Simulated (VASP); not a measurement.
The system is TmHgCl.

```xyz
6
Lattice="4.3064 0.0000 0.0000 0.0000 4.3064 0.0000 0.0000 0.0000 7.8657" Properties=species:S:1:pos:R:3 pbc="T T T"
Tm    0.0000    2.1532    5.9708
Tm    2.1532    0.0000    1.8948
Hg    0.0000    2.1532    2.8468
Hg    2.1532    0.0000    5.0188
Cl    0.0000    0.0000    0.0000
Cl    2.1532    2.1532    0.0000
```

The cell was built from a structure type or drawn by symmetry, and may not be a known phase.

| Item | Value |
| --- | --- |
| Program | VASP 6.6.1 |
| Task | relaxation of cell and atoms |
| Functional | PBE |
| Potentials or basis | VASP PAW PBE potentials, release 64 (Tm_3, Hg, Cl), 4f in core |
| Cutoff | 500 eV |
| k mesh | 4 × 4 × 2 |
| Occupations | gaussian, width 0.1 eV |
| Spin | no spin polarisation |

At the start: pressure -1.0 GPa; volume 24.31 Å³/atom.

**Question.** Where does the relaxation end?

**Answer.** Over 9 steps the energy falls by 35.9 meV/atom and the volume is 23.67 Å³/atom (-2.6 %); space group P4/nmm (No. 129, to 0.1 Å) before and after.

The path:
```csv
step,energy change (eV),largest force (eV/Å),pressure (GPa),volume (Å³)
1,0.0000,0.5897,-1.02,145.87
2,-0.0553,0.5564,0.14,142.61
3,-0.0837,0.5086,1.93,138.34
4,-0.1177,0.4358,1.69,138.74
5,-0.1900,0.2107,1.02,139.93
6,-0.1800,0.2621,0.04,142.19
7,-0.2130,0.0323,0.52,140.94
8,-0.2130,0.0263,0.50,140.99
9,-0.2153,0.0307,0.06,142.04
```

Final structure:
```
CELL_PARAMETERS angstrom
4.16862 0.00000 0.00000
0.00000 4.16862 0.00000
0.00000 0.00000 8.17411
ATOMIC_POSITIONS crystal
Tm 0.00000 0.50000 0.77036
Tm 0.50000 0.00000 0.22964
Hg 0.00000 0.50000 0.38979
Hg 0.50000 0.00000 0.61021
Cl 0.00000 0.00000 0.00000
Cl 0.50000 0.50000 0.00000
```

Caveat: the k points lie up to 0.38 Å⁻¹ apart in the final cell, too coarse for converged energies and pressures of a metal; the run has no spin polarisation.

The PBE cell relaxation behind this (6 atoms in its input) needed 3.5 min (wall time) on one MPI rank of Intel Xeon Platinum 8488C (Sapphire Rapids). Launch command: `mpirun -np 1 vasp_std > vasp.out`. The host was shared, so the time is rough.
